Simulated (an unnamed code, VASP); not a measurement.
# BN: VASP beside the unnamed code

POSCAR

```
BN
1.0
    1.2501241101      0.7217594915      3.2533304057
   -1.2501241101      0.7217594915      3.2533304057
    0.0000000000     -1.4435189830      3.2533304057
B N
1 1
Direct
    0.9996880830      0.9996880830      0.9996880830
    0.3327449170      0.3327449170      0.3327449170
```

File INCAR.step1:

```
ALGO = Normal
EDIFF = 1E-4
ENCUT = 520
GGA = PE
ISMEAR = 0
LASPH = T
LCHARG = F
LREAL = F
LWAVE = T
NBANDS = 11
NELM = 100
PREC = Accurate
SIGMA = 0.01
```

The input INCAR.step2:

```
ALGO = Normal
EDIFF = 1E-7
ENCUT = 520
ISIF = 2
ISMEAR = 0
ISTART = 1
LASPH = T
LCHARG = F
LMIXTAU = T
LREAL = F
LWAVE = F
METAGGA = R2SCAN
NBANDS = 11
NELM = 100
PREC = Accurate
SIGMA = 0.01
```

The input KPOINTS:

```
k-points
0
Gamma
  12 12 12
```

Input for the unnamed code:

```yaml
crystal:
  lattice:
    - [1.2501241101, 0.7217594915, 3.2533304057]
    - [-1.2501241101, 0.7217594915, 3.2533304057]
    - [0.0, -1.443518983, 3.2533304057]
  atoms:
    - { symbol: B, position: [0.999688083, 0.999688083, 0.999688083] }
    - { symbol: "N", position: [0.332744917, 0.332744917, 0.332744917] }
kpoints:
  mp_grid: { grid: [12, 12, 12] }
  band_path:
    path:
      - [0.0, 0.0, 0.0]
      - [-0.5, -0.5, -0.5]
      - [-0.5, -0.1994790219, -0.8005209781]
      - [-0.1994790219, 0.1994790219, -0.5]
      - [0.0, 0.0, -0.5]
      - [0.0, 0.3497395109, -0.3497395109]
      - [-0.3497395109, 0.0, -0.6502604891]
      - [-0.5, 0.0, -0.5]
      - [-0.010417, 0.294271, -0.322917]
      - [0.0, 0.5, 0.5]
      - [-0.1595832175, 0.1595832175, -0.5]
    npoints: 1
hamiltonian:
  xc: r2scan
scf:
  occupations: { method: fixed }
  n_extra_bands: 4
output:
  forces: true
  stress: true
  eigenvalues: true
```

Alike in both runs: task single point; functional r2SCAN; k mesh 12 × 12 × 12; no spin polarisation.

|  | VASP | unnamed code |
| --- | --- | --- |
| version | VASP 6.6.1 | unnamed code |
| potentials or method | VASP PAW PBE potentials, release 64 (B, N) | plane waves, PAW |
| plane-wave cutoff (eV) | 520 | 500 |
| occupations | gaussian, width 0.01 eV | fixed |
| valence electrons in the cell | 8 | 8 |

|  | VASP | unnamed code | unnamed code less VASP |
| --- | --- | --- | --- |
| gap on the k mesh at the Fermi level (eV) | 4.76 | 4.73 | -0.029 |
| pressure (GPa) | 1.1 | 0.6 | -0.41 |
| traceless stress, the component that is largest in VASP (GPa) | 0.26 | 0.94 | +0.680 |

VASP's potentials were made for PBE, not for r2SCAN.

Time and hardware:

- unnamed code: 4.2 s of wall time on 2 threads of an Arm Neoverse V2, started by `dft run input.yaml --threads 2 --pin off --max-ram 2211MiB --backend cpu --events-out ev --progress --plain --runs-dir out`.

Each time is that of a single run on a host shared with other jobs, which can slow it. A run may also have computed things that aren't shown. The unnamed code was a development build.
